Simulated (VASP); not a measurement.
# AlN in VASP: notebook

AlN is run at these levels: LDA; tasks: single point.

Program: VASP 6.6.1. These are calculated values, not measurements. Logs are shortened: lines on timing, memory, paths and dates and some standing lists are left out, and cuts for length are marked.

## 1. The cell of the first run

Symmetry: F-43m, No. 216, cubic system. The conventional cell has a = 4.364 Å, b = 4.364 Å, c = 4.364 Å, α = 90.00°, β = 90.00°, γ = 90.00°. Within 2.5 Å of Al (site symmetry -43m) lie 4 N at 1.89 Å. Within 2.5 Å of N (site symmetry -43m) lie 4 Al at 1.89 Å.

## 2. Single point, LDA

INCAR

```
SYSTEM = AlN
  PREC = Accurate
  ENCUT = 600
  EDIFF = 1E-6
  ISMEAR = 0
  SIGMA = 0.01
  LREAL = .False.
  LASPH = .True.
  NELM = 120
  ALGO = Normal
  ISIF = 2
  LWAVE = .False.
  LCHARG = .False.
  GGA = CA
  NBANDS = 11
  GGA_COMPAT = .False.
```

KPOINTS

```
regular mesh
0
Gamma
  8 8 8
  0 0 0
```

POSCAR

```
AlN
1.0
    0.0000000000      2.1819988094      2.1819988094
    2.1819988094      0.0000000000      2.1819988094
    2.1819988094      2.1819988094      0.0000000000
Al N
1 1
Direct
    0.0000000000      0.0000000000      0.0000000000
    0.2500000000      0.2500000000      0.2500000000
```

Potentials or basis: VASP PAW LDA potentials, release 64 (Al, N).

The run is started by

```bash
> cat potpaw_LDA.64/Al/POTCAR potpaw_LDA.64/N/POTCAR > POTCAR
> mpirun -np 1 vasp_std > vasp.out
```

OUTCAR:

```text
SYSTEM = AlN
   PREC = Accurate
   ENCUT = 600
   EDIFF = 1E-6
   ISMEAR = 0
   LREAL = .False.
   LASPH = .True.
   NELM = 120
   ISIF = 2
   GGA = CA

 ion  position               nearest neighbor table
   1  0.000  0.000  0.000-   2 1.89   2 1.89   2 1.89   2 1.89
   2  0.250  0.250  0.250-   1 1.89   1 1.89   1 1.89   1 1.89

  LATTYP: Found a face centered cubic cell.
 ALAT       =     4.3639976188

  Lattice vectors:

 A1 = (   0.0000000000,   2.1819988094,   2.1819988094)
 A2 = (   2.1819988094,   0.0000000000,   2.1819988094)
 A3 = (   2.1819988094,   2.1819988094,   0.0000000000)

Analysis of symmetry for initial positions (statically):
=====================================================================
 Subroutine PRICEL returns:
 Original cell was already a primitive cell.

 Routine SETGRP: Setting up the symmetry group for a
 face centered cubic supercell.

 Subroutine GETGRP returns: Found 24 space group operations
 (whereof 24 operations were pure point group operations)
 out of a pool of 48 trial point group operations.

The static configuration has the point symmetry T_d .

Analysis of symmetry for dynamics (positions and initial velocities):
=====================================================================
 Subroutine PRICEL returns:
 Original cell was already a primitive cell.

 Routine SETGRP: Setting up the symmetry group for a
 face centered cubic supercell.

 Subroutine GETGRP returns: Found 24 space group operations
 (whereof 24 operations were pure point group operations)
 out of a pool of 48 trial point group operations.

The dynamic configuration has the point symmetry T_d .

 Subroutine INISYM returns: Found 24 space group operations
 (whereof 24 operations are pure point group operations),
 and found     1 'primitive' translations

----------------------------------------------------------------------------------------

                                     Primitive cell

  volume of cell :      20.7775

  direct lattice vectors                    reciprocal lattice vectors
     0.000000000  2.181998809  2.181998809    -0.229147696  0.229147696  0.229147696
     2.181998809  0.000000000  2.181998809     0.229147696 -0.229147696  0.229147696
     2.181998809  2.181998809  0.000000000     0.229147696  0.229147696 -0.229147696

  length of vectors
     3.085812309  3.085812309  3.085812309     0.396895452  0.396895452  0.396895452

  position of ions in fractional coordinates (direct lattice)
     0.000000000  0.000000000  0.000000000
     0.250000000  0.250000000  0.250000000

  ion indices of the primitive-cell ions
[... 85 lines left out ...]
   PSTRESS=    0.0 pullay stress
   NELECT =       8.0000    total number of electrons
   NUPDOWN=      -1.0000    fix difference up-down
   EMIN   =  10.00;   EMAX   =-10.00  energy-range for DOS
   EFERMI =   0.00;   METHOD = LEGACY
   ISMEAR =     0;   SIGMA  =   0.01  broadening in eV -4-tet -1-fermi 0-gaus
   EFERMI_NEDOS =   21; number of points for ismear=-14 and -15
   IALGO  =     38    algorithm
   IMIX   =      4    mixing-type and parameters
     AMIX     =   0.40;   BMIX     =  1.00
     AMIX_MAG =   1.60;   BMIX_MAG =  1.00
  volume/ion in A,a.u.               =      10.39        70.11
  Fermi-wavevector in a.u.,A,eV,Ry     =   1.190987  2.250639 19.299181  1.418450
  Thomas-Fermi vector in A             =   2.327059
   LORBIT       =      0    0 simple, 1 ext, 2 COOP (PROOUT), +10 PAW based schemes
   GGA     = CA    functional components
   LHFCALC =     F    Hartree Fock is set to
   AEXX    =    0.0000 exact exchange contribution
   IVDW    =     0    specifies the selected vdW correction
   LEPSILON=     F    determine dielectric tensor
   LRPA    =     F    only Hartree local field effects (RPA)
 non-spin polarized calculation
 Gauss-broadening in eV      SIGMA  =   0.01
  energy-cutoff  :      600.00
  volume of cell :       20.78
 maximum number of plane-waves:       702
 NGX is ok and might be reduce to    28

 number of electron       8.0000000 magnetization

 Free energy of the ion-electron system (eV)
  ---------------------------------------------------
  ext. energy  EPLUGINS =         0.00000000
  ---------------------------------------------------
  free energy    TOTEN  =       -16.37431272 eV

  energy without entropy =      -16.37431272  energy(sigma->0) =      -16.37431272

 E-fermi :   5.8203     XC(G=0): -11.2781

 val. band max:        5.7340922462   @ k =   0.0000   0.0000   0.0000
 cond. band min:       8.9583392321   @ k =   0.5000   0.5000   0.0000
 fundamental gap:      3.2242469859
 Fermi energy:         5.8202942780

 k-point     1 :       0.0000    0.0000    0.0000
  band No.  band energies     occupation
      1      -9.1054      2.00000
      2       5.7341      2.00000
      3       5.7341      2.00000
      4       5.7341      2.00000
      5       9.9931      0.00000
      6      18.0948      0.00000
      7      18.0948      0.00000
      8      18.0948      0.00000
      9      23.2796      0.00000
     10      23.2796      0.00000
     11      24.6691      0.00000
[... 309 lines left out ...]
 k-point    24 :      -0.3750    0.2500    0.1250
  band No.  band energies     occupation
      1      -6.6437      2.00000
      2       0.5316      2.00000
      3       3.4832      2.00000
      4       4.5999      2.00000
      5      12.7372      0.00000
      6      14.8805      0.00000
      7      17.7509      0.00000
      8      18.2557      0.00000
      9      22.6966      0.00000
     10      24.3163      0.00000
     11      27.5875      0.00000

 [... further k-points ...]

------------------------ aborting loop because EDIFF is reached ----------------------------------------

  FORCE on cell =-STRESS in cart. coord.  units (eV):
  Direction    XX          YY          ZZ          XY          YZ          ZX
  --------------------------------------------------------------------------------------
  -------------------------------------------------------------------------------------
  Total       -0.3326878     -0.3326878     -0.3326878      0.0000000      0.0000000      0.0000000
  in kB      -25.6539282    -25.6539282    -25.6539282      0.0000000      0.0000000      0.0000000
  external PRESSURE =     -25.6539282 kB  Pullay stress =       0.0000000 kB

 VOLUME and BASIS-vectors are now :
 -----------------------------------------------------------------------------
  energy-cutoff  :      600.00
  volume of cell :       20.78
      direct lattice vectors                 reciprocal lattice vectors
     0.000000000  2.181998809  2.181998809    -0.229147696  0.229147696  0.229147696
     2.181998809  0.000000000  2.181998809     0.229147696 -0.229147696  0.229147696
     2.181998809  2.181998809  0.000000000     0.229147696  0.229147696 -0.229147696

 POSITION                                       TOTAL-FORCE (eV/Angst)
 -----------------------------------------------------------------------------------
      0.00000      0.00000      0.00000         0.000000     -0.000000     -0.000000
      1.09100      1.09100      1.09100        -0.000000      0.000000      0.000000
 -----------------------------------------------------------------------------------
    total drift:                               -0.000000     -0.000000     -0.000000

  FREE ENERGIE OF THE ION-ELECTRON SYSTEM (eV)
  ---------------------------------------------------
  free  energy   TOTEN  =       -16.3743127178 eV

  energy  without entropy=      -16.3743127178  energy(sigma->0) =      -16.37431272
```

stdout:

```text
POSCAR found type information on POSCAR AlN
 POSCAR found :  2 types and       2 ions
 scaLAPACK will be used
 LDA part: xc-table for (Slater(with rela. corr.)+CA(PZ))
 , standard interpolation
 POSCAR, INCAR and KPOINTS ok, starting setup
 FFT: planning ... GRIDC
 FFT: planning ... GRID_SOFT
 FFT: planning ... GRID
 WAVECAR not read
 entering main loop
```

Wall time 8.9 s (1 thread of Intel Xeon 8481C, shared host); peak memory 0.14 GiB.

What came out:

| Quantity | Value |
| --- | --- |
| Free energy | -16.3743 eV |
| Pressure | -2.6 GPa |
| Band gap on the k mesh | 3.22 eV (least direct gap 4.26 eV) |

A k mesh can miss the band edges.

## 3. Single point, LDA (equal xy, yz and zx engineering shears of +0.5 %)

INCAR

```
PREC = Accurate
ENCUT = 600
EDIFF = 1E-6
ISMEAR = 0
SIGMA = 0.01
LREAL = False
LASPH = True
NELM = 120
ALGO = Normal
ISIF = 2
LWAVE = False
LCHARG = True
LELF = True
LVHAR = True
NBANDS = 11
GGA_COMPAT = False
```

KPOINTS

```
Automatic mesh
0
Gamma
  8 8 8
```

POSCAR

```
AlN
1.0
    0.0108557155      2.1765709517      2.1765709517
    2.1765709517      0.0108557155      2.1765709517
    2.1765709517      2.1765709517      0.0108557155
Al N
1 1
Direct
    0.0003538390      0.0003538390      0.0003538390
    0.2496461610      0.2496461610      0.2496461610
```

Potentials or basis: VASP PAW LDA potentials, release 64 (Al, N).

The run is started by

```bash
> cat potpaw_LDA.64/Al/POTCAR potpaw_LDA.64/N/POTCAR > POTCAR
> mpirun -np 1 vasp_std > vasp.out
```

It took 19 s on 1 thread of Intel Xeon 8481C, shared host; peak memory 0.14 GiB.

It converged, with:

* Free energy: -16.3750 eV
* Pressure: 0.5 GPa
* Band gap on the k mesh: 3.21 eV (least direct gap 4.37 eV)

Stress tensor (GPa, compression positive):
```
 0.55 -0.95 -0.95
-0.95  0.55 -0.95
-0.95 -0.95  0.55
```

Levels at points of the mesh, in eV from the valence-band top:
| k point | band 1 | band 2 | band 3 | band 4 | band 5 | band 6 | band 7 | band 8 |
| --- | --- | --- | --- | --- | --- | --- | --- | --- |
| (0.00, 0.00, 0.00) | -14.95 | -0.07 | 0.00 | 0.00 | 4.37 | 12.36 | 12.55 | 12.55 |
| (0.50, 0.00, 0.00) | -12.77 | -6.00 | -0.54 | -0.50 | 7.39 | 9.86 | 10.98 | 11.07 |
| (0.50, 0.50, 0.00) | -12.10 | -5.03 | -1.87 | -1.80 | 3.21 | 8.49 | 13.97 | 15.67 |
| (0.50, 0.50, 0.50) | -12.81 | -6.04 | -0.47 | -0.47 | 7.47 | 9.86 | 11.13 | 11.13 |

Caveat: the cell differs from its parent crystal (equal xy, yz and zx engineering shears of +0.5 %).

## 4. Single point, LDA (equal xy, yz and zx engineering shears of -0.5 %)

INCAR

```
SYSTEM = AlN
PREC = Accurate ; ENCUT = 600
EDIFF = 1E-6 ; ISMEAR = 0
SIGMA = 0.01 ; LREAL = .FALSE.
LASPH = .TRUE. ; NELM = 120
ALGO = Normal ; ISIF = 2
LWAVE = .FALSE. ; LCHARG = .FALSE.
GGA = CA ; NBANDS = 11
GGA_COMPAT = .FALSE.
```

KPOINTS

```
regular mesh
0
G
  8 8 8
  0 0 0
```

POSCAR

```
AlN
1.0
   -0.0108557155      2.1657152362      2.1657152362
    2.1657152362     -0.0108557155      2.1657152362
    2.1657152362      2.1657152362     -0.0108557155
Al N
1 1
Direct
   -0.0003604400     -0.0003604400     -0.0003604400
    0.2503604400      0.2503604400      0.2503604400
```

The run is started by

```bash
> cat potpaw_LDA.64/Al/POTCAR potpaw_LDA.64/N/POTCAR > POTCAR
> mpirun -np 1 vasp_std > vasp.out
```

It took 7.5 s on 1 thread of Intel Xeon 8481C, shared host; peak memory 0.13 GiB.

Results (log left out):

```yaml
Free_energy: -16.3750 eV
Pressure: 0.5 GPa
Band_gap_on_the_k_mesh: 3.19 eV (least direct gap 4.35 eV)
```

Forces in eV/Å, atoms in the order of the input:
```
Al  -0.002 -0.002 -0.002
N    0.002  0.002  0.002
```

Stress tensor (GPa, compression positive):
```
0.55 0.94 0.94
0.94 0.55 0.94
0.94 0.94 0.55
```

Levels at points of the mesh, in eV from the valence-band top:
| k point | band 1 | band 2 | band 3 | band 4 | band 5 | band 6 | band 7 | band 8 | band 9 |
| --- | --- | --- | --- | --- | --- | --- | --- | --- | --- |
| (0.00, 0.00, 0.00) | -14.97 | -0.07 | -0.07 | 0.00 | 4.35 | 12.40 | 12.40 | 12.60 | 17.62 |
| (0.50, 0.00, 0.00) | -12.81 | -6.04 | -0.54 | -0.50 | 7.41 | 9.84 | 11.01 | 11.11 | 17.93 |
| (0.50, 0.50, 0.00) | -12.12 | -5.05 | -1.89 | -1.82 | 3.19 | 8.47 | 13.94 | 15.64 | 15.69 |
| (0.50, 0.50, 0.50) | -12.77 | -6.00 | -0.57 | -0.57 | 7.32 | 9.85 | 10.94 | 10.94 | 17.93 |

Caveat: the cell differs from its parent crystal (equal xy, yz and zx engineering shears of -0.5 %). A k mesh can miss the band edges.

## 5. Single point, LDA (atom 1 moved by [-0.01, -0.01, -0.01] A)

INCAR

```
SYSTEM = AlN
ALGO = Normal ; EDIFF = 1E-6
ENCUT = 600 ; GGA = CA
GGA_COMPAT = .False. ; ISIF = 2
ISMEAR = 0 ; LASPH = .True.
LCHARG = .False. ; LREAL = .False.
LWAVE = .False. ; NBANDS = 11
NELM = 120 ; PREC = Accurate
SIGMA = 0.01
```

KPOINTS

```
k-points
0
Gamma
  8 8 8
  0 0 0
```

POSCAR

```
AlN
1.0
    0.0000000000      2.1711430940      2.1711430940
    2.1711430940      0.0000000000      2.1711430940
    2.1711430940      2.1711430940      0.0000000000
Al N
1 1
Direct
   -0.0023029343     -0.0023029343     -0.0023029343
    0.2500000000      0.2500000000      0.2500000000
```

The run is started by

```bash
> cat potpaw_LDA.64/Al/POTCAR potpaw_LDA.64/N/POTCAR > POTCAR
> mpirun -np 1 vasp_std > vasp.out
```

It took 11 s on 1 thread of Intel Xeon 8481C, shared host; peak memory 0.14 GiB.

Results (log left out):

```
Free energy            : -16.3737 eV
Pressure               : 0.6 GPa
Largest force          : 0.253 eV/Å
Band gap on the k mesh : 3.18 eV (least direct gap 4.34 eV)
```

Forces in eV/Å, atoms in the order of the input:
```
Al   0.146  0.146  0.146
N   -0.146 -0.146 -0.146
```

Stress tensor (GPa, compression positive):
```
 0.58 -0.73 -0.73
-0.73  0.58 -0.73
-0.73 -0.73  0.58
```

Levels at points of the mesh, in eV from the valence-band top:
```csv
k point,band 1,band 2,band 3,band 4,band 5,band 6,band 7,band 8
"(0.00, 0.00, 0.00)",-14.98,-0.08,-0.08,0.00,4.34,12.45,12.46,12.46
"(0.50, 0.00, 0.00)",-12.81,-6.05,-0.56,-0.50,7.37,9.83,11.00,11.05
"(0.50, 0.50, 0.50)",-12.81,-6.02,-0.57,-0.57,7.39,9.85,11.01,11.01
"(0.50, 0.50, 0.00)",-12.13,-5.06,-1.88,-1.85,3.18,8.46,13.94,15.65
```

Caveat: the cell differs from its parent crystal (atom 1 moved by [-0.01, -0.01, -0.01] A). A k mesh can miss the band edges.

## 6. Single point, LDA

This run uses another cell than the first one, of 10.08 Å³/atom.

INCAR

```
ALGO = Normal ; EDIFF = 1E-6
ENCUT = 600 ; GGA = CA
GGA_COMPAT = False ; ISIF = 2
ISMEAR = 0 ; LASPH = True
LCHARG = True ; LELF = True
LREAL = False ; LVHAR = True
LWAVE = False ; NBANDS = 11
NELM = 120 ; PREC = Accurate
SIGMA = 0.01
```

KPOINTS

```
k-points
0
Gamma
  8 8 8
```

POSCAR

```
AlN
1.0
    0.0000000000      2.1602873785      2.1602873785
    2.1602873785      0.0000000000      2.1602873785
    2.1602873785      2.1602873785      0.0000000000
Al N
1 1
Direct
    0.0000000000      0.0000000000      0.0000000000
    0.2500000000      0.2500000000      0.2500000000
```

Potentials or basis: VASP PAW LDA potentials, release 64 (Al, N).

The run is started by

```bash
> cat potpaw_LDA.64/Al/POTCAR potpaw_LDA.64/N/POTCAR > POTCAR
> mpirun -np 1 vasp_std > vasp.out
```

It took 6.4 s on 1 thread of Intel Xeon 8481C, shared host; peak memory 0.12 GiB.

It converged, with:

```yaml
Free_energy: -16.3714 eV
Pressure: 3.9 GPa
Band_gap_on_the_k_mesh: 3.24 eV (least direct gap 4.53 eV)
```

Levels at points of the mesh, in eV from the valence-band top:
| k point | band 1 | band 2 | band 3 | band 4 | band 5 | band 6 | band 7 | band 8 | band 9 |
| --- | --- | --- | --- | --- | --- | --- | --- | --- | --- |
| (0.00, 0.00, 0.00) | -15.02 | 0.00 | 0.00 | 0.00 | 4.53 | 12.66 | 12.66 | 12.66 | 17.78 |
| (0.50, 0.00, 0.00) | -12.80 | -6.05 | -0.49 | -0.49 | 7.57 | 9.99 | 11.17 | 11.17 | 18.18 |
| (0.50, 0.50, 0.00) | -12.10 | -5.06 | -1.83 | -1.83 | 3.24 | 8.61 | 14.20 | 15.89 | 15.89 |

Caveat: the cell stands under pressure.

## 7. Overview

| cell | gap on the mesh (eV) | pressure (GPa) |
| --- | --- | --- |
| a = 3.086 Å, angles 60.0°, 2 atoms, atomic positions A | 3.22 | -2.6 |
| a = 3.078 Å, angles 59.7°, 2 atoms, atomic positions B | 3.21 | 0.5 |
| a = 3.063 Å, angles 60.3°, 2 atoms, atomic positions C | 3.19 | 0.5 |
| a = 3.070 Å, angles 60.0°, 2 atoms, atomic positions D | 3.18 | 0.6 |
| a = 3.055 Å, angles 60.0°, 2 atoms, atomic positions A | 3.24 | 3.9 |

Alike in all rows: task single point; level LDA; potentials or basis VASP PAW LDA potentials, release 64 (Al, N); no spin polarisation; k mesh 8 × 8 × 8; cutoff (eV) 600; smearing gaussian 0.01 eV.

Caveats: the cell stands under pressure (at least some runs).

Total energies depend on the potentials used, so only differences within one code and one set of settings carry meaning.
